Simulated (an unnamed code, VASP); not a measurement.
# HgTe in VASP and in the unnamed code

INCAR

```
SYSTEM = HgTe
PREC = Accurate ; ENCUT = 520
EDIFF = 1E-6 ; ISMEAR = 0
SIGMA = 0.02 ; LREAL = .False.
LASPH = .True. ; NELM = 80
ALGO = Normal ; ISIF = 2
LWAVE = .False. ; LCHARG = .False.
GGA = PE ; NBANDS = 16
```

File KPOINTS:

```
Automatic mesh
0
Gamma
  7 7 7
  0 0 0
```

The input POSCAR:

```
HgTe
1.0
    0.0000000000      3.2145000000      3.2145000000
    3.2145000000      0.0000000000      3.2145000000
    3.2145000000      3.2145000000      0.0000000000
Hg Te
1 1
Direct
    0.0000000000      0.0000000000      0.0000000000
    0.7500000000      0.7500000000      0.7500000000
```

Contents of input.yaml:

```yaml
crystal:
  lattice:
    - [0.0, 3.2145, 3.2145]
    - [3.2145, 0.0, 3.2145]
    - [3.2145, 3.2145, 0.0]
  atoms:
    - { symbol: Hg, position: [0.0, 0.0, 0.0] }
    - { symbol: Te, position: [0.75, 0.75, 0.75] }
kpoints:
  mp_grid: { grid: [7, 7, 7] }
scf:
  occupations: { method: gaussian, width: 0.02 }
hamiltonian:
  xc: pbe
  pseudopotentials: { kind: all_electron, lapw: { basis_error: 0.001 } }
output:
  forces: true
  stress: true
  eigenvalues: true
```

Alike in both runs: task single point; functional PBE; k mesh 7 × 7 × 7; occupations gaussian, width 0.02 eV; no spin polarisation.

|  | VASP | unnamed code |
| --- | --- | --- |
| version | VASP 6.6.1 | unnamed code |
| potentials or method | VASP PAW PBE potentials, release 64 (Hg, Te), cutoff 520 eV | all-electron LAPW, scalar-relativistic |

```csv
,VASP,unnamed code,unnamed code less VASP
gap on the k mesh at the Fermi level (eV),none,none,-
pressure (GPa),4.6,4.6,-0.07
```

A gap of «none» marks a metal or a gap that the smearing closes. The unnamed code ran all-electron here, and VASP with PAW potentials.

Spin-orbit coupling is off throughout.

Cost of the runs:

- unnamed code: 16 s of wall time on 1 thread of an Arm Neoverse V2, started by `dft run input.yaml --threads 1 --pin off --max-ram 3072MiB --backend cpu --events-out ev --progress --plain --runs-dir out`.

Each time is that of a single run on a shared host, so it is rough. A run may also have computed things that aren't shown. The unnamed code was a development build. These times show the scale of the cost.
